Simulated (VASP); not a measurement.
# MgO (P-1) in VASP: single point with LDA

Aim: the single point of MgO with LDA.

Everything below comes from runs of VASP 6.6.1. Logs are shortened: lines on timing, memory, paths and dates and some standing lists are left out, and cuts for length are marked.

## 1. The cell of the first run

The typed cell holds 12 atoms: a = 3.452 Å, b = 3.452 Å, c = 12.947 Å, α = 75.42°, β = 76.29°, γ = 60.00°.

## 2. Single point, LDA (the part above a cut slid along it)

Input file INCAR:

```
  PREC = Accurate
  ENCUT = 840
  EDIFF = 1E-6
  ISMEAR = 0
  SIGMA = 0.05
  LREAL = False
  LASPH = True
  NELM = 120
  ALGO = Normal
  ISIF = 2
  LWAVE = False
  LCHARG = True
  GGA = CA
  LELF = True
  LVHAR = True
  NBANDS = 60
  GGA_COMPAT = False
```

Input file KPOINTS:

```
regular mesh
0
Gamma
  8 8 2
```

Input file POSCAR:

```
MgO
1.0
   -3.4517839558      0.0000000000      0.0000000000
   -1.7258919779     -2.9893325941      0.0000000000
   -3.0682524052     -1.9928883961     12.4189476803
Mg O
6 6
Direct
    0.6203611111      0.6111000000      0.0833500000
    0.4351759259      0.3888777778      0.4166833333
    0.2499907407      0.1666555556      0.7500166667
   -0.1759351852     -0.2777888889      0.9166833333
    0.1944351852      0.1666555556      0.2500166667
    0.0092500000     -0.0555666667      0.5833500000
    0.1573981481      0.0555444444      0.9166833333
    0.5277685185      0.4999888889      0.2500166667
    0.3425833333      0.2777666667      0.5833500000
    0.2870277778      0.2777666667      0.0833500000
    0.1018425926      0.0555444444      0.4166833333
   -0.0833425926     -0.1666777778      0.7500166667
```

Potentials or basis: VASP PAW LDA potentials, release 64 (Mg_sv, O).

On the command line:

```console
> cat potpaw_LDA.64/Mg_sv/POTCAR potpaw_LDA.64/O/POTCAR > POTCAR
> mpirun -np 1 vasp_std > vasp.out
```

OUTCAR:

```text
PREC = Accurate
   ENCUT = 840
   EDIFF = 1E-6
   ISMEAR = 0
   LREAL = False
   LASPH = True
   NELM = 120
   ISIF = 2
   GGA = CA

 ion  position               nearest neighbor table
   1  0.620  0.611  0.083-  10 1.99  10 1.99  10 1.99   8 2.07   4 2.11
   2  0.435  0.389  0.417-  11 1.99  11 1.99  11 1.99   8 2.07   9 2.07
   3  0.250  0.167  0.750-  12 1.99  12 1.99  12 1.99   7 2.07   9 2.07
   4  0.824  0.722  0.917-   7 1.99   7 1.99   7 1.99  12 2.07   1 2.11
   5  0.194  0.167  0.250-   8 1.99   8 1.99   8 1.99  11 2.07  10 2.07
   6  0.009  0.944  0.583-   9 1.99   9 1.99   9 1.99  12 2.07  11 2.07
   7  0.157  0.056  0.917-   4 1.99   4 1.99   4 1.99   3 2.07
   8  0.528  0.500  0.250-   5 1.99   5 1.99   5 1.99   2 2.07   1 2.07
   9  0.343  0.278  0.583-   6 1.99   6 1.99   6 1.99   3 2.07   2 2.07
  10  0.287  0.278  0.083-   1 1.99   1 1.99   1 1.99   5 2.07
  11  0.102  0.056  0.417-   2 1.99   2 1.99   2 1.99   5 2.07   6 2.07
  12  0.917  0.833  0.750-   3 1.99   3 1.99   3 1.99   4 2.07   6 2.07

  LATTYP: Found a triclinic cell.
 ALAT       =     5.9786651882
 B/A-ratio  =     0.5773502692
 C/A-ratio  =     2.4989689290
 COS(alpha) =     0.0128352996
 COS(beta)  =     0.2890080840
 COS(gamma) =     0.8660254038

  Lattice vectors:

 A1 = (  -5.1776759337,   2.9893325941,   0.0000000000)
 A2 = (  -1.7258919779,   2.9893325941,   0.0000000000)
 A3 = (  -7.2870994622,  -3.9857767921, -12.4189476803)

Analysis of symmetry for initial positions (statically):
=====================================================================
 Subroutine PRICEL returns:
 Original cell was already a primitive cell.

 Routine SETGRP: Setting up the symmetry group for a
 triclinic supercell.

 Subroutine GETGRP returns: Found  2 space group operations
 (whereof  1 operations were pure point group operations)
 out of a pool of  2 trial point group operations.

The static configuration has the point symmetry C_1 .
 The point group associated with its full space group is S_2 .

Analysis of symmetry for dynamics (positions and initial velocities):
=====================================================================
 Subroutine PRICEL returns:
 Original cell was already a primitive cell.

 Routine SETGRP: Setting up the symmetry group for a
 triclinic supercell.

 Subroutine GETGRP returns: Found  2 space group operations
 (whereof  1 operations were pure point group operations)
 out of a pool of  2 trial point group operations.

The dynamic configuration has the point symmetry C_1 .
 The point group associated with its full space group is S_2 .

 Subroutine INISYM returns: Found  2 space group operations
 (whereof  1 operations are pure point group operations),
 and found     1 'primitive' translations

----------------------------------------------------------------------------------------

                                     Primitive cell

  volume of cell :     128.1453

  direct lattice vectors                    reciprocal lattice vectors
    -3.451783956  0.000000000  0.000000000    -0.289705269  0.167261415 -0.044734511
    -1.725891978 -2.989332594  0.000000000     0.000000000 -0.334522830 -0.053681414
    -3.068252405 -1.992888396 12.418947680     0.000000000  0.000000000  0.080522120

  length of vectors
     3.451783956  3.451783956 12.946661286     0.337500667  0.338802624  0.080522120

  position of ions in fractional coordinates (direct lattice)
     0.620361111  0.611100000  0.083350000
     0.435175926  0.388877778  0.416683333
     0.249990741  0.166655556  0.750016667
     0.824064815  0.722211111  0.916683333
     0.194435185  0.166655556  0.250016667
     0.009250000  0.944433333  0.583350000
     0.157398148  0.055544444  0.916683333
     0.527768518  0.499988889  0.250016667
     0.342583333  0.277766667  0.583350000
     0.287027778  0.277766667  0.083350000
     0.101842593  0.055544444  0.416683333
     0.916657407  0.833322222  0.750016667

  ion indices of the primitive-cell ions
   primitive index   ion index
                 1           1
                 2           2
                 3           3
                 4           4
                 5           5
                 6           6
                 7           7
                 8           8
                 9           9
                10          10
                11          11
                12          12

----------------------------------------------------------------------------------------

 KPOINTS: regular mesh

Automatic generation of k-mesh.
 Grid dimensions read from file:
 generate k-points for:    8    8    2

 Generating k-lattice:

  Cartesian coordinates                     Fractional coordinates (reciprocal lattice)
    -0.036213159  0.020907677 -0.005591814     0.125000000 -0.000000000 -0.000000000
     0.000000000 -0.041815354 -0.006710177     0.000000000  0.125000000  0.000000000
     0.000000000  0.000000000  0.040261060     0.000000000  0.000000000  0.500000000

  Length of vectors
     0.042187583  0.042350328  0.040261060

  Shift w.r.t. Gamma in fractional coordinates (k-lattice)
     0.000000000  0.000000000  0.000000000

 Subroutine IBZKPT returns following result:
 ===========================================

 Found     68 irreducible k-points:

 Following reciprocal coordinates:
            Coordinates               Weight
  0.000000  0.000000  0.000000      1.000000
  0.125000  0.000000 -0.000000      2.000000
  0.250000  0.000000 -0.000000      2.000000
  0.375000  0.000000 -0.000000      2.000000
  0.500000  0.000000 -0.000000      1.000000
  0.000000  0.125000  0.000000      2.000000
[... 16 lines left out ...]
  0.125000  0.375000  0.000000      2.000000
  0.250000  0.375000  0.000000      2.000000
 [... further k-points ...]
   k-points           NKPTS =     68   k-points in BZ     NKDIM =     68   number of bands    NBANDS=     60
   number of dos      NEDOS =    301   number of ions     NIONS =     12
   total plane-waves  NPLWV = 163296
   dimension x,y,z NGX =    36 NGY =   36 NGZ =  126
   dimension x,y,z NGXF=    72 NGYF=   72 NGZF=  252
   ions per type =               6   6
   NGX,Y,Z   is equivalent  to a cutoff of  17.34, 17.34, 16.18 a.u.
   NGXF,Y,Z  is equivalent  to a cutoff of  34.68, 34.68, 32.36 a.u.
 SYSTEM =  unknown system
   PREC   = accura    normal or accurate (medium, high low for compatibility)
   ISTART =      0    job   : 0-new  1-cont  2-samecut
   ICHARG =      2    charge: 1-file 2-atom 10-const
   ISPIN  =      1    spin polarized calculation?
   LNONCOLLINEAR =      F non collinear calculations
   LSORBIT =      F    spin-orbit coupling
   LASPH  =      T    aspherical Exc in radial PAW
   ENCUT  =  840.0 eV  61.74 Ry    7.86 a.u.   8.16  8.16 30.60*2*pi/ulx,y,z
   NELM   =    120;   NELMIN=  2; NELMDL= -5     # of ELM steps
   EDIFF  = 0.1E-05   stopping-criterion for ELM
   LREAL  =      F    real-space projection
   EDIFFG = 0.1E-04   stopping-criterion for IOM
   NSW    =      0    number of steps for IOM
   IBRION =     -1    ionic relax: 0-MD 1-quasi-New 2-CG
   NFREE  =      0    steps in history (QN), initial steepest desc. (CG)
   ISIF   =      2    stress and relaxation
   ISYM   =      2    0-nonsym 1-usesym 2-fastsym
   POTIM  = 0.5000    time-step for ionic-motion
   TEBEG  =    0.0;   TEEND  =   0.0 temperature during run
   PSTRESS=    0.0 pullay stress
   NELECT =      96.0000    total number of electrons
   NUPDOWN=      -1.0000    fix difference up-down
   EMIN   =  10.00;   EMAX   =-10.00  energy-range for DOS
   EFERMI =   0.00;   METHOD = LEGACY
   ISMEAR =     0;   SIGMA  =   0.05  broadening in eV -4-tet -1-fermi 0-gaus
   EFERMI_NEDOS =   21; number of points for ismear=-14 and -15
   IALGO  =     38    algorithm
   IMIX   =      4    mixing-type and parameters
     AMIX     =   0.40;   BMIX     =  1.00
     AMIX_MAG =   1.60;   BMIX_MAG =  1.00
  volume/ion in A,a.u.               =      10.68        72.06
  Fermi-wavevector in a.u.,A,eV,Ry     =   1.486840  2.809721 30.078324  2.210694
  Thomas-Fermi vector in A             =   2.600076
   LORBIT       =      0    0 simple, 1 ext, 2 COOP (PROOUT), +10 PAW based schemes
   GGA     = CA    functional components
   LHFCALC =     F    Hartree Fock is set to
   AEXX    =    0.0000 exact exchange contribution
   IVDW    =     0    specifies the selected vdW correction
   LEPSILON=     F    determine dielectric tensor
   LRPA    =     F    only Hartree local field effects (RPA)
 non-spin polarized calculation
 Gauss-broadening in eV      SIGMA  =   0.05
  energy-cutoff  :      840.00
  volume of cell :      128.15
 maximum number of plane-waves:      7104
 NGX is ok and might be reduce to    36

 number of electron      95.9999967 magnetization

 Free energy of the ion-electron system (eV)
  ---------------------------------------------------
  ext. energy  EPLUGINS =         0.00000000
  ---------------------------------------------------
  free energy    TOTEN  =       -75.54256985 eV

  energy without entropy =      -75.54256985  energy(sigma->0) =      -75.54256985

 E-fermi :   2.2722     XC(G=0): -11.0578

 val. band max:        1.8985379323   @ k =   0.0000   0.0000   0.0000
 cond. band min:       4.8908672594   @ k =   0.0000   0.0000   0.0000
 fundamental gap:      2.9923293271
 Fermi energy:         2.2722247590

 k-point     1 :       0.0000    0.0000    0.0000
  band No.  band energies     occupation
      1     -70.7267      2.00000
      2     -70.6373      2.00000
      3     -69.5368      2.00000
      4     -69.5288      2.00000
      5     -69.4891      2.00000
      6     -69.4890      2.00000
[... 52 lines left out ...]
     59      14.1710      0.00000
     60      14.2381      0.00000

 k-point     2 :       0.1250    0.0000   -0.0000
  band No.  band energies     occupation
      1     -70.7266      2.00000
      2     -70.6371      2.00000
      3     -69.5363      2.00000
      4     -69.5289      2.00000
      5     -69.4889      2.00000
      6     -69.4889      2.00000
[... 52 lines left out ...]
     59      14.0037      0.00000
     60      14.3812      0.00000

 k-point     3 :       0.2500    0.0000   -0.0000
  band No.  band energies     occupation
      1     -70.7263      2.00000
      2     -70.6369      2.00000
      3     -69.5351      2.00000
      4     -69.5292      2.00000
      5     -69.4888      2.00000
      6     -69.4887      2.00000
[... 1312 lines left out ...]
     59      13.7159      0.00000
     60      14.1876      0.00000

 k-point    24 :       0.2500    0.3750    0.0000
  band No.  band energies     occupation
      1     -70.7261      2.00000
      2     -70.6367      2.00000
      3     -69.5341      2.00000
      4     -69.5296      2.00000
      5     -69.4886      2.00000
      6     -69.4886      2.00000
[... 52 lines left out ...]
     59      13.7857      0.00000
     60      14.0517      0.00000

 [... further k-points ...]

------------------------ aborting loop because EDIFF is reached ----------------------------------------

  FORCE on cell =-STRESS in cart. coord.  units (eV):
  Direction    XX          YY          ZZ          XY          YZ          ZX
  --------------------------------------------------------------------------------------
  -------------------------------------------------------------------------------------
  Total       -3.3117385     -3.7259823      9.3696442      1.7818737     -0.6750177      2.0985169
  in kB      -41.4060672    -46.5852821    117.1469645     22.2784440     -8.4396244     26.2373765
  external PRESSURE =       9.7185384 kB  Pullay stress =       0.0000000 kB

 VOLUME and BASIS-vectors are now :
 -----------------------------------------------------------------------------
  energy-cutoff  :      840.00
  volume of cell :      128.15
      direct lattice vectors                 reciprocal lattice vectors
    -3.451783956  0.000000000  0.000000000    -0.289705269  0.167261415 -0.044734511
    -1.725891978 -2.989332594  0.000000000     0.000000000 -0.334522830 -0.053681414
    -3.068252405 -1.992888396 12.418947680     0.000000000  0.000000000  0.080522120

 POSITION                                       TOTAL-FORCE (eV/Angst)
 -----------------------------------------------------------------------------------
     -3.45178     -1.99289      1.03512         1.202964     -0.059595      4.224365
     -3.45178     -1.99289      5.17477        -0.001073      0.000360      0.001028
     -3.45178     -1.99289      9.31442         0.000837      0.007653     -0.025645
     -6.90357     -3.98578     11.38424        -1.202964      0.059595     -4.224365
     -1.72589     -0.99644      3.10494        -0.000837     -0.007653      0.025645
     -3.45178     -3.98578      7.24459         0.001073     -0.000360     -0.001028
     -3.45178     -1.99289     11.38424         0.101909      0.226298     -0.111052
     -3.45178     -1.99289      3.10494        -0.025114     -0.005891     -0.017157
     -3.45178     -1.99289      7.24459         0.000857     -0.000071     -0.002063
     -1.72589     -0.99644      1.03512        -0.101909     -0.226298      0.111052
     -1.72589     -0.99644      5.17477        -0.000857      0.000071      0.002063
     -6.90357     -3.98578      9.31442         0.025114      0.005891      0.017157
 -----------------------------------------------------------------------------------
    total drift:                                0.000002      0.000002     -0.000002

  FREE ENERGIE OF THE ION-ELECTRON SYSTEM (eV)
  ---------------------------------------------------
  free  energy   TOTEN  =       -75.5425698549 eV

  energy  without entropy=      -75.5425698549  energy(sigma->0) =      -75.54256985
```

Wall time 11 min (1 thread of Intel Xeon 6975P-C (Granite Rapids), shared host); peak memory 0.79 GiB.

Results:

```
Free energy            : -75.5426 eV
Pressure               : 1.0 GPa
Largest force          : 4.393 eV/Å
Band gap on the k mesh : 2.99 eV
```

Forces on the atoms (eV/Å):
```
Mg   1.203 -0.060  4.224
Mg  -0.001  0.000  0.001
Mg   0.001  0.008 -0.026
Mg  -1.203  0.060 -4.224
Mg  -0.001 -0.008  0.026
Mg   0.001  0.000 -0.001
O    0.102  0.226 -0.111
O   -0.025 -0.006 -0.017
O    0.001  0.000 -0.002
O   -0.102 -0.226  0.111
O   -0.001  0.000  0.002
O    0.025  0.006  0.017
```

Caveat: the cell differs from its parent crystal (the part above a cut slid along it); the stress differs along the axes, from -5 to 12 GPa; forces of over 1 eV/Å act on the atoms, so gaps and moduli don't describe the material at rest. A k mesh can miss the band edges.
